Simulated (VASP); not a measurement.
# MgW (P2/c) in VASP: electric field gradients with PBEsol

Aim: the electric field gradients of MgW with PBEsol.

Everything below comes from runs of VASP 6.6.1. Logs are shortened: lines on timing, memory, paths and dates and some standing lists are left out, and cuts for length are marked.

## 1. The cell of the first run

Symmetry: P2/c, No. 13, monoclinic system. Conventional cell: a = 4.680 Å, b = 5.660 Å, c = 4.920 Å, α = 90.00°, β = 90.33°, γ = 90.00°. Mg (site symmetry 2) has 6 W at 2.83 to 3.48 Å and 2 Mg at 3.37 Å within 3.7 Å. W (site symmetry 2) has 2 W at 2.61 Å and 6 Mg at 2.83 to 3.48 Å within 3.5 Å.

## 2. Electric field gradients, PBEsol

Input file INCAR:

```
PREC = Accurate
ENCUT = 520
EDIFF = 1E-8
ISMEAR = -1
SIGMA = 0.05
LREAL = False
LASPH = True
NELM = 100
ALGO = Normal
ISIF = 2
LWAVE = False
LCHARG = False
GGA = PS
LEFG = True
NBANDS = 24
```

Input file KPOINTS:

```
regular mesh
0
Gamma
  7 6 7
```

Input file POSCAR:

```
MgW
1.0
    4.6800000000      0.0000000000      0.0000000000
    0.0000000000      5.6600000000      0.0000000000
   -0.0283400000      0.0000000000      4.9199200000
Mg W
2 2
Direct
    0.5000000000      0.2035474037      0.7500000000
    0.5000000000      0.7964525963      0.2500000000
    0.0000000000      0.9222236520      0.7500000000
    0.0000000000      0.0777763480      0.2500000000
```

Potentials or basis: VASP PAW PBE potentials, release 64 (Mg, W_sv).

On the command line:

```console
cat potpaw_PBE.64/Mg/POTCAR potpaw_PBE.64/W_sv/POTCAR > POTCAR
mpirun -np 1 vasp_std > vasp.out
```

OUTCAR:

```text
PREC = Accurate
   ENCUT = 520
   EDIFF = 1E-8
   ISMEAR = -1
   LREAL = False
   LASPH = True
   NELM = 100
   ISIF = 2
   GGA = PS

 ion  position               nearest neighbor table
   1  0.500  0.204  0.750-   3 2.83   3 2.83   2 3.37   2 3.37   4 3.46   4 3.46   4 3.48   4 3.48

   2  0.500  0.796  0.250-   4 2.83   4 2.83   1 3.37   1 3.37   3 3.46   3 3.46   3 3.48   3 3.48

   3  0.000  0.922  0.750-   4 2.61   4 2.61   1 2.83   1 2.83   2 3.46   2 3.46   2 3.48   2 3.48

   4  0.000  0.078  0.250-   3 2.61   3 2.61   2 2.83   2 2.83   1 3.46   1 3.46   1 3.48   1 3.48

  LATTYP: Found a simple monoclinic cell.
 ALAT       =     4.6800000000
 B/A-ratio  =     1.2094017094
 C/A-ratio  =     1.0512823979
 COS(beta)  =    -0.0057601607

  Lattice vectors:

 A1 = (   4.6800000000,   0.0000000000,   0.0000000000)
 A2 = (   0.0000000000,   5.6600000000,   0.0000000000)
 A3 = (  -0.0283400000,   0.0000000000,   4.9199200000)

Analysis of symmetry for initial positions (statically):
=====================================================================
 Subroutine PRICEL returns:
 Original cell was already a primitive cell.

 Routine SETGRP: Setting up the symmetry group for a
 simple monoclinic supercell.

 Subroutine GETGRP returns: Found  4 space group operations
 (whereof  2 operations were pure point group operations)
 out of a pool of  4 trial point group operations.

The static configuration has the point symmetry S_2 .
 The point group associated with its full space group is C_2h.

Analysis of symmetry for dynamics (positions and initial velocities):
=====================================================================
 Subroutine PRICEL returns:
 Original cell was already a primitive cell.

 Routine SETGRP: Setting up the symmetry group for a
 simple monoclinic supercell.

 Subroutine GETGRP returns: Found  4 space group operations
 (whereof  2 operations were pure point group operations)
 out of a pool of  4 trial point group operations.

The dynamic configuration has the point symmetry S_2 .
 The point group associated with its full space group is C_2h.

 Subroutine INISYM returns: Found  4 space group operations
 (whereof  2 operations are pure point group operations),
 and found     1 'primitive' translations

----------------------------------------------------------------------------------------

                                     Primitive cell

  volume of cell :     130.3228

  direct lattice vectors                    reciprocal lattice vectors
     4.680000000  0.000000000  0.000000000     0.213675214  0.000000000  0.001230824
     0.000000000  5.660000000  0.000000000     0.000000000  0.176678445  0.000000000
    -0.028340000  0.000000000  4.919920000     0.000000000  0.000000000  0.203255337

  length of vectors
     4.680000000  5.660000000  4.920001622     0.213678759  0.176678445  0.203255337

  position of ions in fractional coordinates (direct lattice)
     0.500000000  0.203547404  0.750000000
     0.500000000  0.796452596  0.250000000
     1.000000000  0.922223652  0.750000000
     1.000000000  0.077776348  0.250000000

  ion indices of the primitive-cell ions
   primitive index   ion index
                 1           1
                 2           2
                 3           3
                 4           4

----------------------------------------------------------------------------------------

 KPOINTS: regular mesh

Automatic generation of k-mesh.
 Grid dimensions read from file:
 generate k-points for:    7    6    7

 Generating k-lattice:

[... 44 lines left out ...]
   number of dos      NEDOS =    301   number of ions     NIONS =      4
   total plane-waves  NPLWV =  60480
   dimension x,y,z NGX =    36 NGY =   42 NGZ =   40
   dimension x,y,z NGXF=    72 NGYF=   84 NGZF=   80
   ions per type =               2   2
   NGX,Y,Z   is equivalent  to a cutoff of  12.79, 12.34, 13.52 a.u.
   NGXF,Y,Z  is equivalent  to a cutoff of  25.58, 24.67, 27.03 a.u.
 SYSTEM =  unknown system
   PREC   = accura    normal or accurate (medium, high low for compatibility)
   ISTART =      0    job   : 0-new  1-cont  2-samecut
   ICHARG =      2    charge: 1-file 2-atom 10-const
   ISPIN  =      1    spin polarized calculation?
   LNONCOLLINEAR =      F non collinear calculations
   LSORBIT =      F    spin-orbit coupling
   LASPH  =      T    aspherical Exc in radial PAW
   ENCUT  =  520.0 eV  38.22 Ry    6.18 a.u.   8.70 10.52  9.15*2*pi/ulx,y,z
   NELM   =    100;   NELMIN=  2; NELMDL= -5     # of ELM steps
   EDIFF  = 0.1E-07   stopping-criterion for ELM
   LREAL  =      F    real-space projection
   EDIFFG = 0.1E-06   stopping-criterion for IOM
   NSW    =      0    number of steps for IOM
   IBRION =     -1    ionic relax: 0-MD 1-quasi-New 2-CG
   NFREE  =      0    steps in history (QN), initial steepest desc. (CG)
   ISIF   =      2    stress and relaxation
   ISYM   =      2    0-nonsym 1-usesym 2-fastsym
   POTIM  = 0.5000    time-step for ionic-motion
   TEBEG  =    0.0;   TEEND  =   0.0 temperature during run
   PSTRESS=    0.0 pullay stress
   NELECT =      32.0000    total number of electrons
   NUPDOWN=      -1.0000    fix difference up-down
   EMIN   =  10.00;   EMAX   =-10.00  energy-range for DOS
   EFERMI =   0.00;   METHOD = LEGACY
   ISMEAR =    -1;   SIGMA  =   0.05  broadening in eV -4-tet -1-fermi 0-gaus
   EFERMI_NEDOS =   21; number of points for ismear=-14 and -15
   IALGO  =     38    algorithm
   IMIX   =      4    mixing-type and parameters
     AMIX     =   0.40;   BMIX     =  1.00
     AMIX_MAG =   1.60;   BMIX_MAG =  1.00
  volume/ion in A,a.u.               =      32.58       219.87
  Fermi-wavevector in a.u.,A,eV,Ry     =   1.025144  1.937241 14.298627  1.050919
  Thomas-Fermi vector in A             =   2.158968
   LORBIT       =      0    0 simple, 1 ext, 2 COOP (PROOUT), +10 PAW based schemes
   GGA     = PS    functional components
   LHFCALC =     F    Hartree Fock is set to
   AEXX    =    0.0000 exact exchange contribution
   IVDW    =     0    specifies the selected vdW correction
   LEPSILON=     F    determine dielectric tensor
   LRPA    =     F    only Hartree local field effects (RPA)
 non-spin polarized calculation
  energy-cutoff  :      520.00
  volume of cell :      130.32
 maximum number of plane-waves:      3535
   NGX = 17   NGY = 21   NGZ = 19

 number of electron      32.0000007 magnetization

 Free energy of the ion-electron system (eV)
  ---------------------------------------------------
  ext. energy  EPLUGINS =         0.00000000
  ---------------------------------------------------
  free energy    TOTEN  =       -23.18459289 eV

  energy without entropy =      -23.15181213  energy(sigma->0) =      -23.16820251

 E-fermi :   1.7928     XC(G=0):  -8.4079

 val. band max:        1.7868309728   @ k =   0.2857   0.0000   0.1429
 cond. band min:       1.7991357012   @ k =   0.0000   0.5000   0.0000
 fundamental gap:      0.0123047284
 Fermi energy:         1.7927797087

 k-point     1 :       0.0000    0.0000    0.0000
  band No.  band energies     occupation
      1     -72.0380      2.00000
      2     -71.9366      2.00000
      3     -36.6064      2.00000
      4     -36.2605      2.00000
      5     -36.2422      2.00000
      6     -36.2112      2.00000
[... 637 lines left out ...]
     23       5.2051      0.00000
     24       6.1402      0.00000

 [... further k-points ...]

------------------------ aborting loop because EDIFF is reached ----------------------------------------

  FORCE on cell =-STRESS in cart. coord.  units (eV):
  Direction    XX          YY          ZZ          XY          YZ          ZX
  --------------------------------------------------------------------------------------
  -------------------------------------------------------------------------------------
  Total       -6.0712872     -4.6451608    -17.1681566      0.0000000      0.0000000      0.0820102
  in kB      -74.6398973    -57.1072188   -211.0638829      0.0000000      0.0000000      1.0082269
  external PRESSURE =    -114.2703330 kB  Pullay stress =       0.0000000 kB

 VOLUME and BASIS-vectors are now :
 -----------------------------------------------------------------------------
  energy-cutoff  :      520.00
  volume of cell :      130.32
      direct lattice vectors                 reciprocal lattice vectors
     4.680000000  0.000000000  0.000000000     0.213675214  0.000000000  0.001230824
     0.000000000  5.660000000  0.000000000     0.000000000  0.176678445  0.000000000
    -0.028340000  0.000000000  4.919920000     0.000000000  0.000000000  0.203255337

 POSITION                                       TOTAL-FORCE (eV/Angst)
 -----------------------------------------------------------------------------------
      2.31874      1.15208      3.68994        -0.000000     -0.076237     -0.000000
      2.33291      4.50792      1.22998        -0.000000      0.076237      0.000000
     -0.02125      5.21979      3.68994         0.000000      0.188858      0.000000
     -0.00709      0.44021      1.22998         0.000000     -0.188858     -0.000000
 -----------------------------------------------------------------------------------
    total drift:                                0.000000      0.000000     -0.000000

  FREE ENERGIE OF THE ION-ELECTRON SYSTEM (eV)
  ---------------------------------------------------
  free  energy   TOTEN  =       -23.1845928870 eV

  energy  without entropy=      -23.1518121288  energy(sigma->0) =      -23.16820251

 Electric field gradients (V/A^2)
---------------------------------------------------------------------
 ion       V_xx      V_yy      V_zz      V_xy      V_xz      V_yz
---------------------------------------------------------------------
   1     -20.632    11.384     9.249     0.000    -0.274     0.000
   2     -20.632    11.384     9.249    -0.000    -0.274    -0.000
   3     -61.354   207.384  -146.030    -0.000    -1.460     0.000
   4     -61.354   207.384  -146.030    -0.000    -1.460     0.000
---------------------------------------------------------------------

 Electric field gradients after diagonalization (V/A^2)
 (convention: |V_zz| > |V_xx| > |V_yy|)
----------------------------------------------------------------------
 ion       V_xx      V_yy      V_zz     asymmetry (V_yy - V_xx)/ V_zz
----------------------------------------------------------------------
   1      11.384     9.251   -20.635       0.103
   2      11.384     9.251   -20.635       0.103
   3    -146.055   -61.328   207.384       0.409
   4    -146.055   -61.328   207.384       0.409
----------------------------------------------------------------------

           NMR quadrupolar parameters

 Cq : quadrupolar parameter    Cq=e*Q*V_zz/h
 eta: asymmetry parameters     (V_yy - V_xx)/ V_zz
 Q  : nuclear electric quadrupole moment in mb (millibarn)
----------------------------------------------------------------------
 ion       Cq(MHz)       eta       Q (mb)
----------------------------------------------------------------------
   1      -0.050       0.103       1.000
   2      -0.050       0.103       1.000
   3       0.501       0.409       1.000
   4       0.501       0.409       1.000
----------------------------------------------------------------------
```

Run time: 4.5 min. Hardware: 1 thread of Intel Xeon (Emerald Rapids), shared host; peak memory 0.44 GiB.

What came out:

```
Free energy                             : -23.1846 eV
Pressure                                : -11.4 GPa
Largest force                           : 0.189 eV/Å
Band gap on the k mesh                  : zero (bands 16 and 17 overlap by 0.39 eV)
Largest electric field gradient by atom : Mg -20.6; W +207.4 V/Å²
```

Forces on the atoms (eV/Å):
```
Mg   0.000 -0.076  0.000
Mg   0.000  0.076  0.000
W    0.000  0.189  0.000
W    0.000 -0.189  0.000
```

Stress tensor (GPa, compression positive):
```
 -7.46   0.00   0.10
  0.00  -5.71   0.00
  0.10   0.00 -21.11
```

Levels at points of the mesh, in eV from the Fermi level:
```csv
k point,band 14,band 15,band 16,band 17,band 18,band 19
"(0.00, 0.00, 0.00)",-0.49,-0.40,-0.36,0.03,0.53,1.40
"(0.00, 0.50, 0.00)",-0.71,-0.55,0.01,0.26,0.33,0.54
```

Electric field gradients, principal values (V/Å²):
| atom | least | middle | greatest (by size) |
| --- | --- | --- | --- |
| 1 Mg | 9.251 | 11.384 | -20.635 |
| 2 Mg | 9.251 | 11.384 | -20.635 |
| 3 W | -61.328 | -146.055 | 207.384 |
| 4 W | -61.328 | -146.055 | 207.384 |

Caveat: the stress differs along the axes, from -21 to -6 GPa; without QUAD_EFG the Cq values of the log hold for a quadrupole moment of 1 mb, not for the nuclei; the PAW data sets were made with another functional, which shifts forces and pressure a little; spin-orbit coupling is left out, which moves the levels of the heavy elements.
